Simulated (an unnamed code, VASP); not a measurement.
**ZrS2: VASP beside the unnamed code**

```
Zr S
1.0
     3.54172    0.00000    0.00000
    -1.77086    3.06722    0.00000
     0.00000    0.00000   23.80282
Zr S
2 4
Direct
  0.00000 0.00000 0.25525
  0.44444 0.55556 0.58678
  0.33333 0.66667 0.32145
  0.33333 0.66667 0.18905
  0.11111 0.88889 0.65298
  0.11111 0.88889 0.52059
```

Alike in both runs: task single point; functional PBE; dispersion D3(BJ); k mesh 9 × 9 × 1; occupations gaussian, width 0.05 eV; no spin polarisation.

|  | VASP | unnamed code |
| --- | --- | --- |
| version | VASP 6.6.1 | unnamed code |
| potentials or method | VASP PAW PBE potentials, release 64 (Zr_sv, S), cutoff 400 eV | scalar-relativistic, plane waves, PAW |
| valence electrons in the cell | 48 | 48 |

```csv
,VASP,unnamed code,unnamed code less VASP
gap on the k mesh at the Fermi level (eV),0.98,0.97,-0.007
least direct gap on the mesh (eV),1.24,1.23,-0.010
rms of the force components (eV/Å),0.014,0.014,-0.0002
```

Time and hardware:

|  | VASP | unnamed code |
| --- | --- | --- |
| wall time | not given | 24 s |
| run on | 1 core | 1 thread |
| processor | Intel Xeon 6975P-C | Arm Neoverse V2 |
| launch command | `mpirun -np 1 vasp_std > vasp.out` | `dft run input.yaml --threads 1 --pin off --max-ram 3072MiB --backend cpu --events-out ev --progress --plain --runs-dir out` |

Each run was timed once on a host shared with other jobs, which can slow it. A time includes anything else that the run computed. The unnamed code was a development build. These times show the scale of the cost.
